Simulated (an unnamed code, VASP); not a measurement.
**Ca3H: VASP beside the unnamed code**

INCAR

```
SYSTEM = Ca3H
ALGO = Normal
EDIFF = 1E-6
EDIFFG = -0.04
ENCUT = 600
GGA = PE
IBRION = 2
ISIF = 3
ISMEAR = 0
LASPH = .True.
LCHARG = .False.
LREAL = .False.
LWAVE = .False.
NELM = 80
NSW = 90
PREC = Accurate
SIGMA = 0.1
```

The input KPOINTS:

```
k-points
0
Gamma
  4 4 4
  0 0 0
```

The input POSCAR:

```
Ca3H
1.0
    4.2052743000      0.0000000000      0.0000000000
    0.0000000000      4.2052743000      0.0000000000
    0.0000000000      0.0000000000      4.2052743000
Ca H
3 1
Direct
    0.5000000000      0.5000000000      0.0000000000
    0.5000000000      0.0000000000      0.5000000000
    0.0000000000      0.5000000000      0.5000000000
    0.0000000000      0.0000000000      0.0000000000
```

Input for the unnamed code:

```yaml
crystal:
  lattice:
    - [4.2052743, 0.0, 0.0]
    - [0.0, 4.2052743, 0.0]
    - [0.0, 0.0, 4.2052743]
  atoms:
    - { symbol: Ca, position: [0.5, 0.5, 0.0] }
    - { symbol: Ca, position: [0.5, 0.0, 0.5] }
    - { symbol: Ca, position: [0.0, 0.5, 0.5] }
    - { symbol: H, position: [0.0, 0.0, 0.0] }
basis:
  ecutwfc: 420
kpoints:
  mp_grid: { grid: [4, 4, 4] }
hamiltonian:
  xc: pbe
scf:
  occupations: { method: gaussian, width: 0.1 }
  lower_state_search: "off"
output:
  forces: true
  stress: true
  eigenvalues: true
relax:
  adjacent_minimum: "off"
  f_tol: 0.04
  max_steps: 70
  cell: { stress_tol: 0.4 }
```

Change from the starting cell: species swapped into the TmPt3 type (Pm-3m, No. 221).

Alike in both runs: task relaxation of cell and atoms; functional PBE; k mesh 4 × 4 × 4; occupations gaussian, width 0.1 eV; no spin polarisation.

|  | VASP | unnamed code |
| --- | --- | --- |
| version | VASP 6.6.1 | unnamed code |
| potentials or method | VASP PAW PBE potentials, release 64 (Ca_sv, H), cutoff 600 eV | scalar-relativistic, plane waves, PAW |
| valence electrons in the cell | 31 | 31 |

```csv
,VASP,unnamed code,unnamed code less VASP
"gap on the k mesh at the Fermi level, each at its own relaxed structure (eV)",none,none,-
relaxed volume (Å³/atom),34.10,33.51,-0.589
relaxed cell length with the largest relative difference (Å),5.148,5.118,-0.0298
```

A gap of «none» marks a metal or a gap that the smearing closes.

The k mesh is coarse, so the values compare programs but aren't converged. Noted on VASP's run: the volume moved by over 15 %.

How long it took:

- unnamed code: 8.5 s of wall time on 1 thread of an Arm Neoverse V2, started by `dft run input.yaml --threads 1 --pin off --max-ram 2048MiB --backend cpu --events-out ev --progress --plain --runs-dir out`.

Each time is that of a single run on a shared host, so it is rough. The unnamed code's time covers its whole relaxation, of 9 steps. The unnamed code was a development build. These times show the scale of the cost.
